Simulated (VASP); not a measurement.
# Co: single point with PBE

Crystal: Co.

```
Co
1.0
     0.00000    2.46263    2.46263
     2.46263    0.00000    2.46263
     2.46263    2.46263    0.00000
Co
2
Direct
  0.12500 0.12500 0.12500
  0.87500 0.87500 0.87500
```

| Item | Value |
| --- | --- |
| Program | VASP 6.6.1 |
| Task | single point |
| Functional | PBE |
| Potentials or basis | VASP PAW PBE potentials, release 64 (Co) |
| Cutoff | 520 eV |
| k mesh | 11 × 11 × 11 |
| Occupations | fermi-dirac, width 0.1 eV |
| Spin | no spin polarisation |
| Dipole correction | no |
| Further INCAR settings | ALGO = Normal; EDIFF = 1e-06; NBANDS = 16 |

```json
{
 "Pressure": "-0.9 GPa",
 "Band gap on the k mesh": "zero (band 9 reaches 6.71 eV, above the bottom of band 10 at 6.03 eV)"
}
```

Levels at points of the mesh, in eV from the Fermi level:
| k point | band 5 | band 6 | band 7 | band 8 | band 9 | band 10 | band 11 | band 12 | band 13 | band 14 |
| --- | --- | --- | --- | --- | --- | --- | --- | --- | --- | --- |
| (0.00, 0.00, 0.00) | -2.83 | -2.83 | -1.03 | -1.03 | -1.03 | 0.29 | 0.29 | 13.25 | 13.25 | 13.25 |

Wall time 16 s on 1 thread of Intel Xeon 6975P-C, on a shared host, peak memory 0.17 GiB.

Caveat: the run has no spin polarisation. Spin polarisation is off, so any magnetic state and its effect on volume and gap are missing.
